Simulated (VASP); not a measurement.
# SnC2 (P4_2/mnm) in VASP: single point with PBE

Aim: the single point of SnC2 with PBE.

Program: VASP 6.6.1. These are calculated values, not measurements. Logs are shortened: lines on timing, memory, paths and dates and some standing lists are left out, and cuts for length are marked.

## (1) The cell of the first run

It takes space group P4_2/mnm (No. 136, tetragonal). The conventional cell has a = 4.506 Å, b = 4.506 Å, c = 5.623 Å, α = 90.00°, β = 90.00°, γ = 90.00°. Sn (site symmetry mmm) has 10 C at 2.55 to 3.25 Å within 3.4 Å. Within 1.7 Å of C (site symmetry m2m) lie 1 C at 1.27 Å.

## (2) Single point, PBE

INCAR reads:

```
SYSTEM = SnC2
PREC = Accurate ; ENCUT = 600
EDIFF = 1E-6 ; ISMEAR = 0
SIGMA = 0.2 ; LREAL = .FALSE.
LASPH = .TRUE. ; NELM = 120
ALGO = Normal ; ISIF = 2
LWAVE = .FALSE. ; LCHARG = .FALSE.
GGA = PE ; NBANDS = 31
GGA_COMPAT = .FALSE.
```

KPOINTS reads:

```
regular mesh
0
G
  4 4 3
  0 0 0
```

POSCAR reads:

```
SnC2
1.0
    4.5057450835      0.0000000000      0.0000000000
    0.0000000000      4.5057450835      0.0000000000
    0.0000000000      0.0000000000      5.6225456627
Sn C
2 4
Direct
    0.5000000000      0.5000000000      0.5000000000
    0.0000000000      0.0000000000      0.0000000000
    0.0993230862      0.9006769138      0.5000000000
    0.9006769138      0.0993230862      0.5000000000
    0.4006769138      0.4006769138      0.0000000000
    0.5993230862      0.5993230862      0.0000000000
```

Potentials or basis: VASP PAW PBE potentials, release 64 (Sn_d, C).

Started as:

```sh
$ cat potpaw_PBE.64/Sn_d/POTCAR potpaw_PBE.64/C/POTCAR > POTCAR
$ mpirun -np 1 vasp_std > vasp.out
```

OUTCAR:

```text
SYSTEM = SnC2
   PREC = Accurate
   ENCUT = 600
   EDIFF = 1E-6
   ISMEAR = 0
   LREAL = .FALSE.
   LASPH = .TRUE.
   NELM = 120
   ISIF = 2
   GGA = PE

 ion  position               nearest neighbor table
   1  0.500  0.500  0.500-   3 2.55   4 2.55   5 2.88   6 2.88   5 2.88   6 2.88
   2  0.000  0.000  0.000-   5 2.55   6 2.55   3 2.88   4 2.88   3 2.88   4 2.88
   3  0.099  0.901  0.500-   4 1.27   1 2.55   2 2.88   2 2.88
   4  0.901  0.099  0.500-   3 1.27   1 2.55   2 2.88   2 2.88
   5  0.401  0.401  0.000-   6 1.27   2 2.55   1 2.88   1 2.88
   6  0.599  0.599  0.000-   5 1.27   2 2.55   1 2.88   1 2.88

  LATTYP: Found a simple tetragonal cell.
 ALAT       =     4.5057450835
 C/A-ratio  =     1.2478614654

  Lattice vectors:

 A1 = (   4.5057450835,   0.0000000000,   0.0000000000)
 A2 = (   0.0000000000,   4.5057450835,   0.0000000000)
 A3 = (   0.0000000000,   0.0000000000,   5.6225456627)

Analysis of symmetry for initial positions (statically):
=====================================================================
 Subroutine PRICEL returns:
 Original cell was already a primitive cell.

 Routine SETGRP: Setting up the symmetry group for a
 simple tetragonal supercell.

 Subroutine GETGRP returns: Found 16 space group operations
 (whereof  8 operations were pure point group operations)
 out of a pool of 16 trial point group operations.

The static configuration has the point symmetry D_2h.
 The point group associated with its full space group is D_4h.

Analysis of symmetry for dynamics (positions and initial velocities):
=====================================================================
 Subroutine PRICEL returns:
 Original cell was already a primitive cell.

 Routine SETGRP: Setting up the symmetry group for a
 simple tetragonal supercell.

 Subroutine GETGRP returns: Found 16 space group operations
 (whereof  8 operations were pure point group operations)
 out of a pool of 16 trial point group operations.

The dynamic configuration has the point symmetry D_2h.
 The point group associated with its full space group is D_4h.

 Subroutine INISYM returns: Found 16 space group operations
 (whereof  8 operations are pure point group operations),
 and found     1 'primitive' translations

----------------------------------------------------------------------------------------

                                     Primitive cell

  volume of cell :     114.1475

[... 85 lines left out ...]
   EDIFFG = 0.1E-04   stopping-criterion for IOM
   NSW    =      0    number of steps for IOM
   IBRION =     -1    ionic relax: 0-MD 1-quasi-New 2-CG
   NFREE  =      0    steps in history (QN), initial steepest desc. (CG)
   ISIF   =      2    stress and relaxation
   ISYM   =      2    0-nonsym 1-usesym 2-fastsym
   POTIM  = 0.5000    time-step for ionic-motion
   TEBEG  =    0.0;   TEEND  =   0.0 temperature during run
   PSTRESS=    0.0 pullay stress
   NELECT =      44.0000    total number of electrons
   NUPDOWN=      -1.0000    fix difference up-down
   EMIN   =  10.00;   EMAX   =-10.00  energy-range for DOS
   EFERMI =   0.00;   METHOD = LEGACY
   ISMEAR =     0;   SIGMA  =   0.20  broadening in eV -4-tet -1-fermi 0-gaus
   EFERMI_NEDOS =   21; number of points for ismear=-14 and -15
   IALGO  =     38    algorithm
   IMIX   =      4    mixing-type and parameters
     AMIX     =   0.40;   BMIX     =  1.00
     AMIX_MAG =   1.60;   BMIX_MAG =  1.00
  volume/ion in A,a.u.               =      19.02       128.38
  Fermi-wavevector in a.u.,A,eV,Ry     =   1.191435  2.251485 19.313703  1.419517
  Thomas-Fermi vector in A             =   2.327497
   LORBIT       =      0    0 simple, 1 ext, 2 COOP (PROOUT), +10 PAW based schemes
   GGA     = PE    functional components
   LHFCALC =     F    Hartree Fock is set to
   AEXX    =    0.0000 exact exchange contribution
   IVDW    =     0    specifies the selected vdW correction
   LEPSILON=     F    determine dielectric tensor
   LRPA    =     F    only Hartree local field effects (RPA)
 non-spin polarized calculation
 Gauss-broadening in eV      SIGMA  =   0.20
  energy-cutoff  :      600.00
  volume of cell :      114.15
 maximum number of plane-waves:      3832
 NGX is ok and might be reduce to    36

 number of electron      44.0000005 magnetization

 Free energy of the ion-electron system (eV)
  ---------------------------------------------------
  ext. energy  EPLUGINS =         0.00000000
  ---------------------------------------------------
  free energy    TOTEN  =       -36.03271575 eV

  energy without entropy =      -36.01248457  energy(sigma->0) =      -36.02260016

 E-fermi :   4.5424     XC(G=0):  -9.2648

 val. band max:        3.8935514178   @ k =   0.2500   0.0000   0.3333
 cond. band min:       4.6017451262   @ k =   0.5000   0.0000   0.3333
 fundamental gap:      0.7081937084
 Fermi energy:         4.5423673166

 k-point     1 :       0.0000    0.0000    0.0000
  band No.  band energies     occupation
      1     -17.2903      2.00000
      2     -17.2824      2.00000
      3     -17.2824      2.00000
      4     -17.2747      2.00000
      5     -17.2311      2.00000
      6     -17.2238      2.00000
[... 397 lines left out ...]
     30       9.2540      0.00000
     31       9.3115      0.00000

------------------------ aborting loop because EDIFF is reached ----------------------------------------

  FORCE on cell =-STRESS in cart. coord.  units (eV):
  Direction    XX          YY          ZZ          XY          YZ          ZX
  --------------------------------------------------------------------------------------
  -------------------------------------------------------------------------------------
  Total        0.2481476      0.2481476      0.1069042      0.0000000      0.0000000      0.0000000
  in kB        3.4830079      3.4830079      1.5005111      0.0000000      0.0000000      0.0000000
  external PRESSURE =       2.8221756 kB  Pullay stress =       0.0000000 kB

 VOLUME and BASIS-vectors are now :
 -----------------------------------------------------------------------------
  energy-cutoff  :      600.00
  volume of cell :      114.15
      direct lattice vectors                 reciprocal lattice vectors
     4.505745083  0.000000000  0.000000000     0.221938876  0.000000000  0.000000000
     0.000000000  4.505745083  0.000000000     0.000000000  0.221938876  0.000000000
     0.000000000  0.000000000  5.622545663     0.000000000  0.000000000  0.177855381

 POSITION                                       TOTAL-FORCE (eV/Angst)
 -----------------------------------------------------------------------------------
      2.25287      2.25287      2.81127         0.000000      0.000000      0.000000
      0.00000      0.00000      0.00000         0.000000      0.000000      0.000000
      0.44752      4.05822      2.81127         0.066523     -0.066523      0.000000
      4.05822      0.44752      2.81127        -0.066523      0.066523      0.000000
      1.80535      1.80535      0.00000        -0.066523     -0.066523     -0.000000
      2.70040      2.70040      0.00000         0.066523      0.066523      0.000000
 -----------------------------------------------------------------------------------
    total drift:                                0.000000      0.000000      0.000000

  FREE ENERGIE OF THE ION-ELECTRON SYSTEM (eV)
  ---------------------------------------------------
  free  energy   TOTEN  =       -36.0327157475 eV

  energy  without entropy=      -36.0124845731  energy(sigma->0) =      -36.02260016
```

Wall time 54 s (1 thread of AMD EPYC (Zen 3), shared host); peak memory 0.22 GiB.

What came out:

| Quantity | Value |
| --- | --- |
| Free energy | -36.0327 eV |
| Pressure | 0.3 GPa |
| Largest force | 0.094 eV/Å |
| Band gap on the k mesh | zero (bands 22 and 23 overlap by 0.15 eV) |

Forces in eV/Å, atoms in the order of the input:
```
Sn   0.000  0.000  0.000
Sn   0.000  0.000  0.000
C    0.067 -0.067  0.000
C   -0.067  0.067  0.000
C   -0.067 -0.067  0.000
C    0.067  0.067  0.000
```

Stress tensor (GPa, compression positive):
```
0.35 0.00 0.00
0.00 0.35 0.00
0.00 0.00 0.15
```

Caveat: the k points lie up to 0.37 Å⁻¹ apart; semilocal functionals underestimate gaps, and a narrow one can read as zero; spin-orbit coupling is left out, which moves the levels of the heavy elements.

The gap in the log of VASP goes by the Fermi energy; the results here count the filled bands.